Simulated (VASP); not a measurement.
# MoS2 (P6_3/mmc) in VASP: further runs, part 2 of 2

VASP 6.6.1. Earlier steps stand in the parts before.

## (4) Single point, LDA

This run uses another cell than the first one, of 16.99 Å³/atom.

The input, INCAR:

```
PREC = Accurate
ENCUT = 500
EDIFF = 1E-6
ISMEAR = 0
SIGMA = 0.01
LREAL = False
LASPH = True
NELM = 120
ALGO = Normal
ISIF = 2
LWAVE = False
LCHARG = False
GGA = CA
NBANDS = 35
GGA_COMPAT = False
```

The input, KPOINTS:

```
Automatic mesh
0
Gamma
  6 6 2
```

The input, POSCAR:

```
MoS2
1.0
    3.1221685093      0.0000000000      0.0000000000
   -1.5610842547      2.7038772440      0.0000000000
    0.0000000000      0.0000000000     12.0760599498
Mo S
2 4
Direct
    0.3333333333      0.6666666667      0.2500000000
    0.6666666667      0.3333333333      0.7500000000
    0.3333333333      0.6666666667      0.6212940462
    0.6666666667      0.3333333333      0.1212940462
    0.3333333333      0.6666666667      0.8787059538
    0.6666666667      0.3333333333      0.3787059538
```

Potentials or basis: VASP PAW LDA potentials, release 64 (Mo_sv, S).

Run with:

```sh
$ cat potpaw_LDA.64/Mo_sv/POTCAR potpaw_LDA.64/S/POTCAR > POTCAR
$ mpirun -np 1 vasp_std > vasp.out
```

OUTCAR:

```text
PREC = Accurate
   ENCUT = 500
   EDIFF = 1E-6
   ISMEAR = 0
   LREAL = False
   LASPH = True
   NELM = 120
   ISIF = 2
   GGA = CA

 ion  position               nearest neighbor table
   1  0.333  0.667  0.250-   4 2.38   6 2.38   4 2.38   6 2.38   4 2.38   6 2.38
   2  0.667  0.333  0.750-   3 2.38   5 2.38   3 2.38   5 2.38   3 2.38   5 2.38
   3  0.333  0.667  0.621-   2 2.38   2 2.38   2 2.38
   4  0.667  0.333  0.121-   1 2.38   1 2.38   1 2.38
   5  0.333  0.667  0.879-   2 2.38   2 2.38   2 2.38
   6  0.667  0.333  0.379-   1 2.38   1 2.38   1 2.38

  LATTYP: Found a hexagonal cell.
 ALAT       =     3.1221685093
 C/A-ratio  =     3.8678437483

  Lattice vectors:

 A1 = (   3.1221685093,   0.0000000000,   0.0000000000)
 A2 = (  -1.5610842547,   2.7038772440,   0.0000000000)
 A3 = (   0.0000000000,   0.0000000000,  12.0760599498)

Analysis of symmetry for initial positions (statically):
=====================================================================
 Subroutine PRICEL returns:
 Original cell was already a primitive cell.

 Routine SETGRP: Setting up the symmetry group for a
 hexagonal supercell.

 Subroutine GETGRP returns: Found 24 space group operations
 (whereof 12 operations were pure point group operations)
 out of a pool of 24 trial point group operations.

The static configuration has the point symmetry D_3d.
 The point group associated with its full space group is D_6h.

Analysis of symmetry for dynamics (positions and initial velocities):
=====================================================================
 Subroutine PRICEL returns:
 Original cell was already a primitive cell.

 Routine SETGRP: Setting up the symmetry group for a
 hexagonal supercell.

 Subroutine GETGRP returns: Found 24 space group operations
 (whereof 12 operations were pure point group operations)
 out of a pool of 24 trial point group operations.

The dynamic configuration has the point symmetry D_3d.
 The point group associated with its full space group is D_6h.

 Subroutine INISYM returns: Found 24 space group operations
 (whereof 12 operations are pure point group operations),
 and found     1 'primitive' translations

----------------------------------------------------------------------------------------

                                     Primitive cell

  volume of cell :     101.9456

  direct lattice vectors                    reciprocal lattice vectors
     3.122168509  0.000000000  0.000000000     0.320290208  0.184919638  0.000000000
    -1.561084255  2.703877244  0.000000000     0.000000000  0.369839275  0.000000000
     0.000000000  0.000000000 12.076059950     0.000000000  0.000000000  0.082808466

  length of vectors
     3.122168509  3.122168509 12.076059950     0.369839275  0.369839275  0.082808466

  position of ions in fractional coordinates (direct lattice)
     0.333333333  0.666666667  0.250000000
     0.666666667  0.333333333  0.750000000
     0.333333333  0.666666667  0.621294046
     0.666666667  0.333333333  0.121294046
     0.333333333  0.666666667  0.878705954
     0.666666667  0.333333333  0.378705954

  ion indices of the primitive-cell ions
   primitive index   ion index
                 1           1
                 2           2
                 3           3
                 4           4
                 5           5
                 6           6

[... 37 lines left out ...]
  0.333333 -0.000000  0.500000      6.000000
  0.500000  0.000000  0.500000      3.000000
  0.166667  0.166667  0.500000      6.000000
  0.333333  0.166667  0.500000     12.000000
  0.333333  0.333333  0.500000      2.000000
   k-points           NKPTS =     14   k-points in BZ     NKDIM =     14   number of bands    NBANDS=     35
   number of dos      NEDOS =    301   number of ions     NIONS =      6
   total plane-waves  NPLWV =  51840
   dimension x,y,z NGX =    24 NGY =   24 NGZ =   90
   dimension x,y,z NGXF=    48 NGYF=   48 NGZF=  180
   ions per type =               2   4
   NGX,Y,Z   is equivalent  to a cutoff of  12.78, 12.78, 12.39 a.u.
   NGXF,Y,Z  is equivalent  to a cutoff of  25.56, 25.56, 24.78 a.u.
 SYSTEM =  unknown system
   PREC   = accura    normal or accurate (medium, high low for compatibility)
   ISTART =      0    job   : 0-new  1-cont  2-samecut
   ICHARG =      2    charge: 1-file 2-atom 10-const
   ISPIN  =      1    spin polarized calculation?
   LNONCOLLINEAR =      F non collinear calculations
   LSORBIT =      F    spin-orbit coupling
   LASPH  =      T    aspherical Exc in radial PAW
   ENCUT  =  500.0 eV  36.75 Ry    6.06 a.u.   5.69  5.69 22.02*2*pi/ulx,y,z
   NELM   =    120;   NELMIN=  2; NELMDL= -5     # of ELM steps
   EDIFF  = 0.1E-05   stopping-criterion for ELM
   LREAL  =      F    real-space projection
   EDIFFG = 0.1E-04   stopping-criterion for IOM
   NSW    =      0    number of steps for IOM
   IBRION =     -1    ionic relax: 0-MD 1-quasi-New 2-CG
   NFREE  =      0    steps in history (QN), initial steepest desc. (CG)
   ISIF   =      2    stress and relaxation
   ISYM   =      2    0-nonsym 1-usesym 2-fastsym
   POTIM  = 0.5000    time-step for ionic-motion
   TEBEG  =    0.0;   TEEND  =   0.0 temperature during run
   PSTRESS=    0.0 pullay stress
   NELECT =      52.0000    total number of electrons
   NUPDOWN=      -1.0000    fix difference up-down
   EMIN   =  10.00;   EMAX   =-10.00  energy-range for DOS
   EFERMI =   0.00;   METHOD = LEGACY
   ISMEAR =     0;   SIGMA  =   0.01  broadening in eV -4-tet -1-fermi 0-gaus
   EFERMI_NEDOS =   21; number of points for ismear=-14 and -15
   IALGO  =     38    algorithm
   IMIX   =      4    mixing-type and parameters
     AMIX     =   0.40;   BMIX     =  1.00
     AMIX_MAG =   1.60;   BMIX_MAG =  1.00
  volume/ion in A,a.u.               =      16.99       114.66
  Fermi-wavevector in a.u.,A,eV,Ry     =   1.308036  2.471830 23.279006  1.710959
  Thomas-Fermi vector in A             =   2.438730
   LORBIT       =      0    0 simple, 1 ext, 2 COOP (PROOUT), +10 PAW based schemes
   GGA     = CA    functional components
   LHFCALC =     F    Hartree Fock is set to
   AEXX    =    0.0000 exact exchange contribution
   IVDW    =     0    specifies the selected vdW correction
   LEPSILON=     F    determine dielectric tensor
   LRPA    =     F    only Hartree local field effects (RPA)
 non-spin polarized calculation
 Gauss-broadening in eV      SIGMA  =   0.01
  energy-cutoff  :      500.00
  volume of cell :      101.95
 maximum number of plane-waves:      2613
 NGX is ok and might be reduce to    24

 number of electron      52.0000005 magnetization

 Free energy of the ion-electron system (eV)
  ---------------------------------------------------
  ext. energy  EPLUGINS =         0.00000000
  ---------------------------------------------------
  free energy    TOTEN  =       -48.95765616 eV

  energy without entropy =      -48.95765616  energy(sigma->0) =      -48.95765616

 E-fermi :   8.2584     XC(G=0): -11.3803

 val. band max:        8.0629504277   @ k =   0.0000   0.0000   0.0000
 cond. band min:       8.8031227309   @ k =   0.1667   0.1667   0.0000
 fundamental gap:      0.7401723032
 Fermi energy:         8.2584028321

 k-point     1 :       0.0000    0.0000    0.0000
  band No.  band energies     occupation
      1     -53.1127      2.00000
      2     -53.1127      2.00000
      3     -27.5087      2.00000
      4     -27.5086      2.00000
      5     -27.2136      2.00000
      6     -27.2136      2.00000
[... 521 lines left out ...]
     34      12.3902      0.00000
     35      14.7625      0.00000

------------------------ aborting loop because EDIFF is reached ----------------------------------------

  FORCE on cell =-STRESS in cart. coord.  units (eV):
  Direction    XX          YY          ZZ          XY          YZ          ZX
  --------------------------------------------------------------------------------------
  -------------------------------------------------------------------------------------
  Total        0.0676646      0.0676646      0.0320790     -0.0000000     -0.0000000     -0.0000000
  in kB        1.0634165      1.0634165      0.5041528     -0.0000000     -0.0000000     -0.0000000
  external PRESSURE =       0.8769953 kB  Pullay stress =       0.0000000 kB

 VOLUME and BASIS-vectors are now :
 -----------------------------------------------------------------------------
  energy-cutoff  :      500.00
  volume of cell :      101.95
      direct lattice vectors                 reciprocal lattice vectors
     3.122168509  0.000000000  0.000000000     0.320290208  0.184919638  0.000000000
    -1.561084255  2.703877244  0.000000000     0.000000000  0.369839275  0.000000000
     0.000000000  0.000000000 12.076059950     0.000000000  0.000000000  0.082808466

 POSITION                                       TOTAL-FORCE (eV/Angst)
 -----------------------------------------------------------------------------------
     -0.00000      1.80258      3.01901        -0.000000      0.000000      0.000000
      1.56108      0.90129      9.05704         0.000000     -0.000000      0.000000
     -0.00000      1.80258      7.50278        -0.000000      0.000000     -0.017726
      1.56108      0.90129      1.46475         0.000000     -0.000000     -0.017726
     -0.00000      1.80258     10.61131         0.000000      0.000000      0.017726
      1.56108      0.90129      4.57328         0.000000      0.000000      0.017726
 -----------------------------------------------------------------------------------
    total drift:                               -0.000000      0.000000     -0.000000

  FREE ENERGIE OF THE ION-ELECTRON SYSTEM (eV)
  ---------------------------------------------------
  free  energy   TOTEN  =       -48.9576561615 eV

  energy  without entropy=      -48.9576561615  energy(sigma->0) =      -48.95765616
```

stdout:

```text
POSCAR found type information on POSCAR MoS
 POSCAR found :  2 types and       6 ions
 scaLAPACK will be used
 LDA part: xc-table for (Slater(with rela. corr.)+CA(PZ))
 , standard interpolation
 POSCAR, INCAR and KPOINTS ok, starting setup
 FFT: planning ... GRIDC
 FFT: planning ... GRID_SOFT
 FFT: planning ... GRID
 WAVECAR not read
 entering main loop
```

Wall time 23 s (1 thread of Intel Xeon (Emerald Rapids), shared host); peak memory 0.19 GiB.

Results:

* Free energy: -48.9577 eV
* Pressure: 0.1 GPa
* Largest force: 0.018 eV/Å
* Band gap on the k mesh: 0.74 eV (least direct gap 1.77 eV)

Forces in eV/Å, atoms in the order of the input:
```
Mo   0.000  0.000  0.000
Mo   0.000  0.000  0.000
S    0.000  0.000 -0.018
S    0.000  0.000 -0.018
S    0.000  0.000  0.018
S    0.000  0.000  0.018
```

A k mesh can miss the band edges.

## (5) Relaxation of cell and atoms, LDA, target pressure 2 GPa, at which the enthalpy is minimised

This run uses another cell than the first one, of 16.99 Å³/atom.

The input, INCAR:

```
SYSTEM = MoS2
PREC     = Accurate       ! precision mode
ENCUT    = 500            ! plane-wave cutoff, eV
EDIFF    = 1E-7           ! SCF threshold, eV
ISMEAR   = 0              ! smearing method
SIGMA    = 0.01           ! smearing width, eV
LREAL    = .False.        ! projectors in reciprocal space
LASPH    = .True.         ! aspherical terms in the spheres
NELM     = 120            ! most SCF steps
ALGO     = Normal         ! electronic algorithm
ISIF     = 3              ! what is computed and relaxed
LWAVE    = .False.        ! write WAVECAR
LCHARG   = .False.        ! write CHGCAR
IBRION   = 2              ! ionic algorithm
NSW      = 100            ! ionic steps
EDIFFG   = -0.002         ! ionic threshold
PSTRESS  = 20.0         
GGA_COMPAT= .False.      
NELMIN   = 4
```

The input, KPOINTS:

```
Automatic mesh
0
Gamma
  6 6 2
  0 0 0
```

POSCAR is that of step 4.

Run with:

```sh
$ cat potpaw_LDA.64/Mo_sv/POTCAR potpaw_LDA.64/S/POTCAR > POTCAR
$ mpirun -np 1 vasp_std > vasp.out
```

It took 3.8 min on 1 thread of Intel Xeon 8481C, shared host; peak memory 0.21 GiB.

It converged, with:

```yaml
Free_energy: -48.9375 eV
Relaxed_volume: 16.39 Å³/atom
Relaxed_cell: a = 3.107 Å, b = 3.107 Å, c = 11.762 Å, α = 90.00°, β = 90.00°, γ = 120.00°
Space_group_after_relaxing_to_0.1_Å: P6_3/mmc (No. 194)
Energy_change_on_relaxing_the_run_minimises_the_enthalpy: +3.4 meV/atom
Ionic_steps: 13
Pressure_after_relaxing: 2.0 GPa
Band_gap_on_the_k_mesh: 0.57 eV (least direct gap 1.80 eV)
```

Step by step:
```csv
step,energy change (eV),largest force (eV/Å),pressure (GPa),volume (Å³)
1,0.0000,0.0173,0.12,101.95
2,0.0466,0.5150,5.22,99.03
3,0.0075,0.2066,2.02,100.80
4,0.0090,0.1111,2.02,100.24
5,0.0141,0.0159,2.02,99.68
6,0.0141,0.0122,2.03,99.33
7,0.0199,0.0006,2.10,98.38
8,0.0219,0.0024,2.11,98.21
9,0.0215,0.0018,2.11,98.24
10,0.0192,0.0172,1.85,98.42
11,0.0202,0.0104,1.97,98.34
12,0.0201,0.0064,2.02,98.35
13,0.0201,0.0005,1.99,98.35
```

Final structure:
```xyz
6
Lattice="3.1073 0.0000 0.0000 -1.5536 2.6910 0.0000 0.0000 0.0000 11.7616" Properties=species:S:1:pos:R:3 pbc="T T T"
Mo    0.0000    1.7940    2.9404
Mo    1.5536    0.8970    8.8212
S     0.0000    1.7940    7.2646
S     1.5536    0.8970    1.3838
S     0.0000    1.7940   10.3778
S     1.5536    0.8970    4.4970
```

Levels at points of the mesh, in eV from the valence-band top:
```
           k point  band 24  band 25  band 26  band 27  band 28  band 29
(0.00, 0.00, 0.00)    -1.58    -1.00     0.00     2.05     2.05     2.10
(0.50, 0.00, 0.00)    -1.69    -1.55    -1.50     1.61     1.68     1.92
(0.00, 0.00, 0.50)    -2.32    -0.27    -0.27     2.05     2.05     2.05
(0.50, 0.00, 0.50)    -1.73    -1.58    -1.58     1.64     1.64     2.16
```

Caveat: the cell is relaxed towards a set pressure, so the run minimises the enthalpy, not the energy. A k mesh can miss the band edges.

## (6) Overview

```csv
task,cell,gap on the mesh (eV),pressure (GPa),largest force (eV/Å)
single point,"a = 3.106, b = 3.106, c = 11.764 Å, angles 90.0, 90.0, 120.0°, 6 atoms, atomic positions A",0.58,2.1,0.01
single point,"a = 3.071, b = 3.071, c = 11.378 Å, angles 90.0, 90.0, 120.0°, 6 atoms, atomic positions B",0.33,7.1,0.01
single point,"a = 3.122, b = 3.122, c = 12.076 Å, angles 90.0, 90.0, 120.0°, 6 atoms, atomic positions C",0.74,0.1,0.02
relaxation of cell and atoms,"relaxed to 2 GPa from a = 3.122, b = 3.122, c = 12.076 Å, angles 90.0, 90.0, 120.0°, 6 atoms, atomic positions C",0.57,2.0,-
```

Alike in all rows: level LDA; potentials or basis VASP PAW LDA potentials, release 64 (Mo_sv, S); no spin polarisation; k mesh 6 × 6 × 2; cutoff (eV) 500; smearing gaussian 0.01 eV.

Caveats: the cell stands under pressure (at least some runs); the cell is relaxed towards a set pressure, so the run minimises the enthalpy, not the energy (at least some runs).

Total energies depend on the potentials used, so only differences within one code and one set of settings carry meaning.
